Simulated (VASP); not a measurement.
# Ti14AlN16 (a cell with a defect) in VASP: single point with PBE

Aim: the single point of Ti14AlN16 (a cell with a defect) with PBE.

Program: VASP 6.6.1. These are calculated values, not measurements. Logs are shortened: lines on timing, memory, paths and dates and some standing lists are left out, and cuts for length are marked.

## (1) The cell of the first run

The cell holds a defect, 31 atoms: a = 7.355 Å, b = 7.355 Å, c = 7.355 Å, α = 109.47°, β = 109.47°, γ = 109.47°.

## (2) Single point, PBE

The input, INCAR:

```
SYSTEM = Ti14AlN16
  PREC = Accurate
  ENCUT = 520
  EDIFF = 1E-6
  ISMEAR = 1
  SIGMA = 0.1
  LREAL = Auto
  LASPH = .TRUE.
  NELM = 120
  ALGO = Normal
  ISIF = 2
  LWAVE = .FALSE.
  LCHARG = .TRUE.
  GGA = PE
  LELF = .TRUE.
  LVHAR = .TRUE.
  NBANDS = 146
  GGA_COMPAT = .FALSE.
```

The input, KPOINTS:

```
regular mesh
0
G
  3 3 3
  0 0 0
```

The input, POSCAR:

```
Ti14AlN16
1.0
   -4.2465873400      4.2465873400      4.2465873400
    4.2465873400     -4.2465873400      4.2465873400
    4.2465873400      4.2465873400     -4.2465873400
Al Ti N
1 14 16
Direct
    0.1833976173      0.2480839120      0.1838918966
   -0.0153206551      0.2481181748      0.7457272738
    0.0089734408      0.5069647290      0.4973149805
   -0.0038535649      0.7448349102      0.2409555999
    0.2379880405     -0.0107435680      0.7505861165
    0.2548020124      0.2481367780      0.5361732416
    0.2404755674      0.7448380892     -0.0033816566
    0.4829432049     -0.0185133364      0.4834001601
    0.5356252722      0.2481330103      0.2552077499
    0.4968388334      0.5069252856      0.0094101444
    0.4994237326      0.7513587369      0.7442352522
    0.7501170340     -0.0107845421      0.2384288651
    0.7452326413      0.2481166442     -0.0148847757
    0.7495457517      0.5146954072      0.7500058859
    0.7437522762      0.7513541450      0.4998962296
   -0.0049371409     -0.0041556899      0.5011907985
   -0.0197512716      0.2481129942      0.2583530991
   -0.0096052422      0.4992590121     -0.0091253274
   -0.0064834414      0.7415211905      0.7410748321
    0.2505285809      0.0182188647      0.2510306311
    0.2579205165      0.2481125232     -0.0192426279
    0.2473244787      0.5003842686      0.7534644277
    0.2472022629      0.7547407467      0.5006117453
    0.5006960483     -0.0041784140     -0.0044976115
    0.5021361459      0.2481061652      0.7535816984
    0.4803849154      0.4779668561      0.4808874365
    0.5001195854      0.7547247339      0.2476751132
    0.7392198132     -0.0030462107      0.7396999634
    0.7530870659      0.2481059297      0.5026218300
    0.7529916952      0.5004068749      0.2477870854
    0.7405857335      0.7415050599     -0.0060074121
```

Potentials or basis: VASP PAW PBE potentials, release 64 (Al, Ti_sv, N).

The run is started by

```console
> cat potpaw_PBE.64/Al/POTCAR potpaw_PBE.64/Ti_sv/POTCAR potpaw_PBE.64/N/POTCAR > POTCAR
> mpirun -np 1 vasp_std > vasp.out
```

OUTCAR:

```text
SYSTEM = Ti14AlN16
   PREC = Accurate
   ENCUT = 520
   EDIFF = 1E-6
   ISMEAR = 1
   LREAL = Auto
   LASPH = .TRUE.
   NELM = 120
   ISIF = 2
   GGA = PE

 ion  position               nearest neighbor table
   1  0.183  0.248  0.184-  17 1.75  21 1.75  26 2.07  20 2.07   9 2.47   6 2.47   2 3.06  13 3.06

   2  0.985  0.248  0.746-  29 2.02  18 2.08  28 2.08  22 2.16  16 2.16  21 2.17  13 2.88   6 2.89
                             1 3.06
   3  0.009  0.507  0.497-  17 2.00  23 2.05  19 2.10  30 2.12  22 2.13  29 2.21   9 2.85   5 2.90

   4  0.996  0.745  0.241-  18 2.08  30 2.10  31 2.12  23 2.13  16 2.18  20 2.20
   5  0.238  0.989  0.751-  21 2.00  19 2.05  23 2.10  16 2.12  24 2.13  25 2.21   6 2.85   3 2.90

   6  0.255  0.248  0.536-  25 1.98  22 2.04  16 2.04  26 2.19  20 2.19  17 2.35   1 2.47  10 2.85
                             5 2.85   2 2.89
   7  0.240  0.745  0.997-  18 2.08  22 2.10  19 2.12  27 2.13  24 2.18  20 2.20
   8  0.483  0.981  0.483-  27 2.04  23 2.04  28 2.11  20 2.14  29 2.20  25 2.20
   9  0.536  0.248  0.255-  29 1.98  30 2.04  24 2.04  26 2.19  20 2.19  21 2.34   1 2.47   3 2.85
                            12 2.85  13 2.89
  10  0.497  0.507  0.009-  21 2.00  27 2.05  31 2.10  22 2.12  30 2.13  25 2.21   6 2.85  12 2.90

  11  0.499  0.751  0.744-  28 2.08  24 2.10  23 2.12  31 2.13  22 2.18  26 2.20
  12  0.750  0.989  0.238-  17 2.00  31 2.05  27 2.10  24 2.12  16 2.13  29 2.21   9 2.85  10 2.90

  13  0.745  0.248  0.985-  25 2.02  18 2.08  28 2.08  30 2.16  24 2.16  17 2.17   2 2.88   9 2.89
                             1 3.06
  14  0.750  0.515  0.750-  19 2.04  31 2.04  18 2.11  26 2.14  29 2.20  25 2.20
  15  0.744  0.751  0.500-  28 2.08  16 2.10  27 2.12  19 2.13  30 2.18  26 2.20
  16  0.995  0.996  0.501-   6 2.04  15 2.10   5 2.12  12 2.13   2 2.16   4 2.18
  17  0.980  0.248  0.258-   1 1.75   3 2.00  12 2.00  13 2.17   6 2.35
  18  0.990  0.499  0.991-   4 2.08   7 2.08  13 2.08   2 2.08  14 2.11
  19  0.994  0.742  0.741-  14 2.04   5 2.05   3 2.10   7 2.12  15 2.13
  20  0.251  0.018  0.251-   1 2.07   8 2.14   6 2.19   9 2.19   4 2.20   7 2.20
  21  0.258  0.248  0.981-   1 1.75  10 2.00   5 2.00   2 2.17   9 2.34
  22  0.247  0.500  0.753-   6 2.04   7 2.10  10 2.12   3 2.13   2 2.16  11 2.18
  23  0.247  0.755  0.501-   8 2.04   3 2.05   5 2.10  11 2.12   4 2.13
  24  0.501  0.996  0.996-   9 2.04  11 2.10  12 2.12   5 2.13  13 2.16   7 2.18
  25  0.502  0.248  0.754-   6 1.98  13 2.02  14 2.20   8 2.20  10 2.21   5 2.21
  26  0.480  0.478  0.481-   1 2.07  14 2.14   6 2.19   9 2.19  11 2.20  15 2.20
  27  0.500  0.755  0.248-   8 2.04  10 2.05  12 2.10  15 2.12   7 2.13
  28  0.739  0.997  0.740-  11 2.08  15 2.08  13 2.08   2 2.08   8 2.11
  29  0.753  0.248  0.503-   9 1.98   2 2.02  14 2.20   8 2.20   3 2.21  12 2.21
  30  0.753  0.500  0.248-   9 2.04   4 2.10   3 2.12  10 2.13  13 2.16  15 2.18
  31  0.741  0.742  0.994-  14 2.04  12 2.05  10 2.10   4 2.12  11 2.13

  LATTYP: Found a body centered cubic cell.
 ALAT       =     8.4931746800

  Lattice vectors:

 A1 = (  -4.2465873400,   4.2465873400,   4.2465873400)
 A2 = (   4.2465873400,  -4.2465873400,   4.2465873400)
 A3 = (   4.2465873400,   4.2465873400,  -4.2465873400)

Analysis of symmetry for initial positions (statically):
=====================================================================
 Subroutine PRICEL returns:
 Original cell was already a primitive cell.

 Routine SETGRP: Setting up the symmetry group for a
 body centered cubic supercell.

 Subroutine GETGRP returns: Found  1 space group operations
 (whereof  1 operations were pure point group operations)
 out of a pool of 48 trial point group operations.

The static configuration has the point symmetry C_1 .

Analysis of symmetry for dynamics (positions and initial velocities):
=====================================================================
 Subroutine PRICEL returns:
 Original cell was already a primitive cell.

 Routine SETGRP: Setting up the symmetry group for a
 body centered cubic supercell.

 Subroutine GETGRP returns: Found  1 space group operations
 (whereof  1 operations were pure point group operations)
 out of a pool of 48 trial point group operations.

The dynamic configuration has the point symmetry C_1 .

 Subroutine INISYM returns: Found  1 space group operations
 (whereof  1 operations are pure point group operations),
 and found     1 'primitive' translations

----------------------------------------------------------------------------------------

                                     Primitive cell

  volume of cell :     306.3234

  direct lattice vectors                    reciprocal lattice vectors
    -4.246587340  4.246587340  4.246587340     0.000000000  0.117741603  0.117741603
     4.246587340 -4.246587340  4.246587340     0.117741603  0.000000000  0.117741603
     4.246587340  4.246587340 -4.246587340     0.117741603  0.117741603  0.000000000

  length of vectors
     7.355305032  7.355305032  7.355305032     0.166511772  0.166511772  0.166511772

  position of ions in fractional coordinates (direct lattice)
     0.183397617  0.248083912  0.183891897
     0.984679345  0.248118175  0.745727274
     0.008973441  0.506964729  0.497314981
     0.996146435  0.744834910  0.240955600
     0.237988040  0.989256432  0.750586117
     0.254802012  0.248136778  0.536173242
[... 23 lines left out ...]
     0.752991695  0.500406875  0.247787085
     0.740585733  0.741505060  0.993992588

  ion indices of the primitive-cell ions
   primitive index   ion index
                 1           1
                 2           2
                 3           3
                 4           4
                 5           5
                 6           6
[... 23 lines left out ...]
                30          30
                31          31

----------------------------------------------------------------------------------------

 KPOINTS: regular mesh

Automatic generation of k-mesh.
 Grid dimensions read from file:
 generate k-points for:    3    3    3

 Generating k-lattice:

  Cartesian coordinates                     Fractional coordinates (reciprocal lattice)
     0.000000000  0.039247201  0.039247201     0.333333333  0.000000000  0.000000000
     0.039247201  0.000000000  0.039247201     0.000000000  0.333333333  0.000000000
     0.039247201  0.039247201  0.000000000     0.000000000  0.000000000  0.333333333

  Length of vectors
     0.055503924  0.055503924  0.055503924

  Shift w.r.t. Gamma in fractional coordinates (k-lattice)
     0.000000000  0.000000000  0.000000000

 Subroutine IBZKPT returns following result:
 ===========================================

 Found     14 irreducible k-points:

 Following reciprocal coordinates:
            Coordinates               Weight
  0.000000  0.000000  0.000000      1.000000
  0.333333  0.000000  0.000000      2.000000
  0.000000  0.333333  0.000000      2.000000
  0.000000  0.000000  0.333333      2.000000
  0.333333  0.000000 -0.333333      2.000000
  0.333333 -0.333333  0.000000      2.000000
  0.000000  0.333333 -0.333333      2.000000
  0.333333  0.333333  0.000000      2.000000
  0.000000  0.333333  0.333333      2.000000
  0.333333  0.000000  0.333333      2.000000
 -0.333333 -0.333333 -0.333333      2.000000
 -0.333333  0.333333  0.333333      2.000000
  0.333333 -0.333333  0.333333      2.000000
  0.333333  0.333333 -0.333333      2.000000
   k-points           NKPTS =     14   k-points in BZ     NKDIM =     14   number of bands    NBANDS=    146
   number of dos      NEDOS =    301   number of ions     NIONS =     31
   total plane-waves  NPLWV = 175616
   dimension x,y,z NGX =    56 NGY =   56 NGZ =   56
   dimension x,y,z NGXF=   112 NGYF=  112 NGZF=  112
   ions per type =               1  14  16
   NGX,Y,Z   is equivalent  to a cutoff of  12.66, 12.66, 12.66 a.u.
   NGXF,Y,Z  is equivalent  to a cutoff of  25.31, 25.31, 25.31 a.u.
 SYSTEM =  Ti14AlN16
   PREC   = accura    normal or accurate (medium, high low for compatibility)
   ISTART =      0    job   : 0-new  1-cont  2-samecut
   ICHARG =      2    charge: 1-file 2-atom 10-const
   ISPIN  =      1    spin polarized calculation?
   LNONCOLLINEAR =      F non collinear calculations
   LSORBIT =      F    spin-orbit coupling
   LASPH  =      T    aspherical Exc in radial PAW
   ENCUT  =  520.0 eV  38.22 Ry    6.18 a.u.  13.68 13.68 13.68*2*pi/ulx,y,z
   NELM   =    120;   NELMIN=  2; NELMDL= -5     # of ELM steps
   EDIFF  = 0.1E-05   stopping-criterion for ELM
   LREAL  =      T    real-space projection
   EDIFFG = 0.1E-04   stopping-criterion for IOM
   NSW    =      0    number of steps for IOM
[... 5 lines left out ...]
   TEBEG  =    0.0;   TEEND  =   0.0 temperature during run
   PSTRESS=    0.0 pullay stress
   NELECT =     251.0000    total number of electrons
   NUPDOWN=      -1.0000    fix difference up-down
   EMIN   =  10.00;   EMAX   =-10.00  energy-range for DOS
   EFERMI =   0.00;   METHOD = LEGACY
   ISMEAR =     1;   SIGMA  =   0.10  broadening in eV -4-tet -1-fermi 0-gaus
   EFERMI_NEDOS =   21; number of points for ismear=-14 and -15
   IALGO  =     38    algorithm
   IMIX   =      4    mixing-type and parameters
     AMIX     =   0.40;   BMIX     =  1.00
     AMIX_MAG =   1.60;   BMIX_MAG =  1.00
  volume/ion in A,a.u.               =       9.88        66.68
  Fermi-wavevector in a.u.,A,eV,Ry     =   1.531932  2.894931 31.930345  2.346814
  Thomas-Fermi vector in A             =   2.639208
   LORBIT       =      0    0 simple, 1 ext, 2 COOP (PROOUT), +10 PAW based schemes
   GGA     = PE    functional components
   LHFCALC =     F    Hartree Fock is set to
   AEXX    =    0.0000 exact exchange contribution
   IVDW    =     0    specifies the selected vdW correction
   LEPSILON=     F    determine dielectric tensor
   LRPA    =     F    only Hartree local field effects (RPA)
 non-spin polarized calculation
 Methfessel and Paxton  Order N= 1 SIGMA  =   0.10
  energy-cutoff  :      520.00
  volume of cell :      306.32
 maximum number of plane-waves:      8250
   NGX = 27   NGY = 27   NGZ = 27

 number of electron     251.0000011 magnetization

 Free energy of the ion-electron system (eV)
  ---------------------------------------------------
  ext. energy  EPLUGINS =         0.00000000
  ---------------------------------------------------
  free energy    TOTEN  =      -294.96132131 eV

  energy without entropy =     -294.96102272  energy(sigma->0) =     -294.96122178

 E-fermi :  10.4108     XC(G=0): -12.5813

 val. band max:       10.4054525804   @ k =  -0.3333   0.3333   0.3333
 cond. band min:      10.4296332644   @ k =   0.0000   0.3333   0.0000
 fundamental gap:      0.0241806840
 Fermi energy:        10.4108084449

 k-point     1 :       0.0000    0.0000    0.0000
  band No.  band energies     occupation
      1     -47.5018      2.00000
      2     -47.4671      2.00000
      3     -47.4304      2.00000
      4     -47.3928      2.00000
      5     -47.3858      2.00000
      6     -47.3738      2.00000
[... 1949 lines left out ...]
    136      11.6158     -0.00000
    137      11.6555     -0.00000
 [bands above 137 left out]

------------------------ aborting loop because EDIFF is reached ----------------------------------------

  FORCE on cell =-STRESS in cart. coord.  units (eV):
  Direction    XX          YY          ZZ          XY          YZ          ZX
  --------------------------------------------------------------------------------------
  -------------------------------------------------------------------------------------
  Total        5.8294808      2.9045267      5.8013467     -0.0081370     -0.0108374     -6.4182962
  in kB       30.4902008     15.1916790     30.3430499     -0.0425593     -0.0566835    -33.5699088
  external PRESSURE =      25.3416432 kB  Pullay stress =       0.0000000 kB

 VOLUME and BASIS-vectors are now :
 -----------------------------------------------------------------------------
  energy-cutoff  :      520.00
  volume of cell :      306.32
      direct lattice vectors                 reciprocal lattice vectors
    -4.246587340  4.246587340  4.246587340     0.000000000  0.117741603  0.117741603
     4.246587340 -4.246587340  4.246587340     0.117741603  0.000000000  0.117741603
     4.246587340  4.246587340 -4.246587340     0.117741603  0.117741603  0.000000000

 POSITION                                       TOTAL-FORCE (eV/Angst)
 -----------------------------------------------------------------------------------
      1.05561      0.50622      1.05141        -0.002369      0.026720     -0.000920
      0.03892      6.29467      2.06839         0.009755      0.008495     -0.015505
      4.22666     -0.00287      0.07908         0.005630     -0.000918     -0.007197
     -0.04398      2.09046      6.36999        -0.005423      0.003026      0.008856
      6.37776     -0.00290      2.02417        -0.001769      0.001016     -0.002558
      2.24860      2.30521     -0.14113         0.003260     -0.027676      0.004047
[... 23 lines left out ...]
     -0.02037      2.12487      4.27042         0.002587      0.001653      0.000970
      4.22498      4.21717      2.07275        -0.000891     -0.000007      0.015492
 -----------------------------------------------------------------------------------
    total drift:                                0.000555     -0.028374     -0.007257

  FREE ENERGIE OF THE ION-ELECTRON SYSTEM (eV)
  ---------------------------------------------------
  free  energy   TOTEN  =      -294.9613213138 eV

  energy  without entropy=     -294.9610227240  energy(sigma->0) =     -294.96122178
```

Wall time 70 min (1 thread of Intel Xeon 8259CL, shared host); peak memory 0.68 GiB.

Results:

```yaml
Free_energy: -294.9613 eV
Pressure: 2.5 GPa
Largest_force: 0.031 eV/Å
Band_gap_on_the_k_mesh: zero (an odd number of electrons rules out a gap without spin polarisation)
```

Forces on the atoms (eV/Å):
```
Al  -0.002  0.027 -0.001
Ti   0.010  0.008 -0.016
Ti   0.006 -0.001 -0.007
Ti  -0.005  0.003  0.009
Ti  -0.002  0.001 -0.003
Ti   0.003 -0.028  0.004
Ti   0.008 -0.002 -0.002
Ti   0.007 -0.027  0.015
Ti   0.002 -0.019 -0.001
Ti   0.003 -0.002  0.009
Ti  -0.015  0.009 -0.003
Ti   0.004  0.002  0.000
Ti  -0.008  0.013  0.004
Ti  -0.003 -0.015  0.000
Ti  -0.002  0.007 -0.011
N   -0.003 -0.001 -0.003
N   -0.004  0.002  0.004
N   -0.001  0.021  0.001
N    0.012  0.000  0.000
N    0.005 -0.017  0.007
N    0.008  0.001 -0.008
N    0.003 -0.001  0.003
N   -0.016 -0.001 -0.001
N   -0.001  0.001 -0.003
N   -0.003  0.006  0.003
N   -0.006 -0.017 -0.003
N   -0.001  0.000 -0.013
N   -0.001  0.022  0.001
N    0.000  0.004  0.000
N    0.003  0.002  0.001
N   -0.001  0.000  0.015
```

Stress tensor (GPa, compression positive):
```
 3.05  0.00 -3.36
 0.00  1.52 -0.01
-3.36 -0.01  3.03
```

Levels at points of the mesh, in eV from the Fermi level:
```csv
k point,band 121,band 122,band 123,band 124,band 125,band 126,band 127,band 128,band 129,band 130
"(0.00, 0.00, 0.00)",-1.98,-1.83,-1.76,-0.37,-0.34,0.05,0.82,0.85,0.92,0.93
```
